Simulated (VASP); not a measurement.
Input of a VASP 6.6.1 run:

File INCAR:

```
SYSTEM = BaGaSiCl
  PREC = Accurate
  ENCUT = 500
  EDIFF = 1E-6
  ISMEAR = 0
  SIGMA = 0.15
  LREAL = .FALSE.
  LASPH = .TRUE.
  NELM = 120
  ALGO = Normal
  ISIF = 2
  LWAVE = .FALSE.
  LCHARG = .FALSE.
  GGA = PE
  NBANDS = 25
  GGA_COMPAT = .FALSE.
```

KPOINTS

```
Automatic mesh
0
G
  4 4 3
  0 0 0
```

POSCAR

```
BaGaSiCl
1.0
    5.6146997877      0.0000000035      0.0000000000
   -2.8073498969      4.8624726491      0.0000000000
    0.0000000000      0.0000000000      4.8362382000
Ba Ga Si Cl
1 1 1 1
Direct
    0.3333333333      0.6666666667      0.1524455344
    0.0000000000      0.0000000000      0.4589367361
    0.0000000000      0.0000000000      0.9460061743
    0.6666666667      0.3333333333      0.3614115252
```

Potentials or basis: VASP PAW PBE potentials, release 64 (Ba_sv, Ga_d, Si, Cl).

The run is started by

```bash
$ cat potpaw_PBE.64/Ba_sv/POTCAR potpaw_PBE.64/Ga_d/POTCAR potpaw_PBE.64/Si/POTCAR potpaw_PBE.64/Cl/POTCAR > POTCAR
$ mpirun -np 1 vasp_std > vasp.out
```

(1) Predict the pressure.

(2) Estimate the band gap on the k mesh.

(3) Predict the largest force.

## Answers

(1) 0.3 GPa.

(2) zero (bands 17 and 18 overlap by 0.48 eV).

(3) 0.018 eV/Å.

Caveat: the k points lie up to 0.43 Å⁻¹ apart; semilocal functionals underestimate gaps, and a narrow one can read as zero; spin-orbit coupling is left out, which moves the levels of the heavy elements.

Cost: the PBE single point behind this (4 atoms in its input) needed 55 s on one MPI rank of AMD EPYC 7R13. The host was shared, so the time is rough.
